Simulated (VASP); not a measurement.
A run of VASP 6.6.1:

The input POSCAR:

```
TiAl3
1.0
    3.9549772764      0.0000000000      0.0000000000
    0.0000000000      3.9549772764      0.0000000000
    0.0000000000      0.0000000000      3.9549772764
Ti Al
1 3
Direct
    0.0000000000      0.0000000000      0.0000000000
    0.5000000000      0.5000000000      0.0000000000
    0.5000000000      0.0000000000      0.5000000000
    0.0000000000      0.5000000000      0.5000000000
```

INCAR.step1

```
ALGO = Normal ; EDIFF = 1E-4
ENCUT = 520 ; GGA = PE
ISMEAR = 0 ; LASPH = True
LCHARG = False ; LREAL = False
LWAVE = True ; NBANDS = 18
NELM = 100 ; PREC = Accurate
SIGMA = 0.1
```

INCAR.step2

```
ALGO = Normal ; EDIFF = 1E-7
ENCUT = 520 ; ISIF = 2
ISMEAR = 0 ; ISTART = 1
LASPH = True ; LCHARG = True
LELF = True ; LMIXTAU = True
LREAL = False ; LVHAR = True
LWAVE = False ; METAGGA = R2SCAN
NBANDS = 18 ; NELM = 100
PREC = Accurate ; SIGMA = 0.1
```

Contents of KPOINTS:

```
k-points
0
Gamma
  10 10 10
```

Potentials or basis: VASP PAW PBE potentials, release 64 (Ti_sv, Al).

The run is started by

```sh
$ cat potpaw_PBE.64/Ti_sv/POTCAR potpaw_PBE.64/Al/POTCAR > POTCAR
$ cp INCAR.step1 INCAR
$ mpirun -np 1 vasp_std > vasp.out
$ cp INCAR.step2 INCAR
$ mpirun -np 1 vasp_std > vasp.out
```

Hardware: 1 thread of AMD EPYC 9R45 96-Core Processor (Zen 5) (shared host).

Q: Estimate the wall time of this run.

A: Run time: 2.1 min on 1 thread of AMD EPYC 9R45 96-Core Processor (Zen 5), on a shared host, peak memory 0.18 GiB. Counts: k points 56.
